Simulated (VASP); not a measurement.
Here is a VASP 6.6.1 calculation.

File INCAR:

```
PREC     = Accurate       # precision mode
ENCUT    = 520            # plane-wave cutoff, eV
EDIFF    = 1E-7           # SCF threshold, eV
ISMEAR   = 0              # smearing method
SIGMA    = 0.01           # smearing width, eV
LREAL    = F              # projectors in reciprocal space
LASPH    = T              # aspherical terms in the spheres
NELM     = 60             # most SCF steps
ALGO     = Normal         # electronic algorithm
ISIF     = 2              # what is computed and relaxed
LWAVE    = F              # write WAVECAR
LCHARG   = F              # write CHGCAR
LDIPOL   = T            
IDIPOL   = 3            
DIPOL    = 0.5 0.5 0.299
GGA      = PE             # functional
NBANDS   = 18             # bands
```

File KPOINTS:

```
regular mesh
0
Gamma
  6 6 1
```

File POSCAR:

```
PtSe2
1.0
    3.7027862523      0.0000000000      0.0000000000
   -1.8513931261      3.2067069593      0.0000000000
    0.0000000000      0.0000000000     30.0620632936
Pt Se
1 2
Direct
    0.0000000000      0.0000000000      0.2993806484
    0.3333333333      0.6666666667      0.3432360092
    0.6666666667      0.3333333333      0.2555252876
```

Potentials or basis: VASP PAW PBE potentials, release 64 (Pt, Se).

Command:

```sh
$ cat potpaw_PBE.64/Pt/POTCAR potpaw_PBE.64/Se/POTCAR > POTCAR
$ mpirun -np 1 vasp_std > vasp.out
```

Estimate the largest force.

0.163 eV/Å.

What does it give for the band gap on the k mesh?

1.65 eV, indirect (least direct gap 1.71 eV).

Forces in eV/Å, atoms in the order of the input:
```
Pt   0.000  0.000  0.000
Se   0.000  0.000  0.163
Se   0.000  0.000 -0.163
```

Caveat: spin-orbit coupling is left out, which moves the levels of the heavy elements.

The PBE single point behind this (3 atoms in its input) needed 2 min of wall time on one MPI rank of Intel Xeon Platinum 8175M (Skylake/Cascade Lake). The host was shared with other jobs.
